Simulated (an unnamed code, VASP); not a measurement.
Two plane-wave programs on ZnCdO

```xyz
6
Lattice="3.5004 0.0000 0.0000 0.0000 3.5004 0.0000 0.0000 0.0000 10.7240" Properties=species:S:1:pos:R:3 pbc="T T T"
Zn    1.7502    1.7502    0.0000
Zn    1.7502    1.7502    5.3620
Cd    0.0000    0.0000    2.6810
Cd    0.0000    0.0000    8.0430
O     0.0000    1.7502    0.0000
O     1.7502    0.0000    5.3620
```

Change from the starting cell: species swapped into the CaNiN type (P4_2/mmc, No. 131).

Alike in both runs: functional PBE; k mesh 10 × 10 × 4; occupations gaussian, width 0.1 eV; no spin polarisation.

The unnamed code relaxed the structure, and its values are those at the end. VASP's run is a single point on that final structure, the one shown.

|  | VASP | unnamed code |
| --- | --- | --- |
| version | VASP 6.6.1 | unnamed code |
| potentials or method | VASP PAW PBE potentials, release 64 (Zn, Cd_sv_GW, O) | scalar-relativistic, plane waves, PAW |
| plane-wave cutoff (eV) | 700 | 420 |
| valence electrons in the cell | 76 | 76 |

|  | VASP | unnamed code | unnamed code less VASP |
| --- | --- | --- | --- |
| gap on the k mesh at the Fermi level (eV) | none | none | - |
| pressure (GPa) | 0.4 | 0.0 | -0.40 |

A gap of «none» marks a metal or a gap that the smearing closes.

Cost of the runs:

|  | unnamed code | VASP |
| --- | --- | --- |
| wall time | 186 s | not given |
| run on | 1 thread | 1 core |
| processor | Intel Xeon at 2.7 GHz | Intel Xeon 6975P-C (Granite Rapids) |
| launch command | `dft run input.yaml --threads 1 --pin off --max-ram 2560MiB --backend cpu --events-out ev --progress --plain --runs-dir out` | `mpirun -np 1 vasp_std > vasp.out` |

Each run was timed once on a shared host, so it is rough. The unnamed code's time covers its whole relaxation, of 8 steps. The unnamed code was a development build. These times show the scale of the cost.
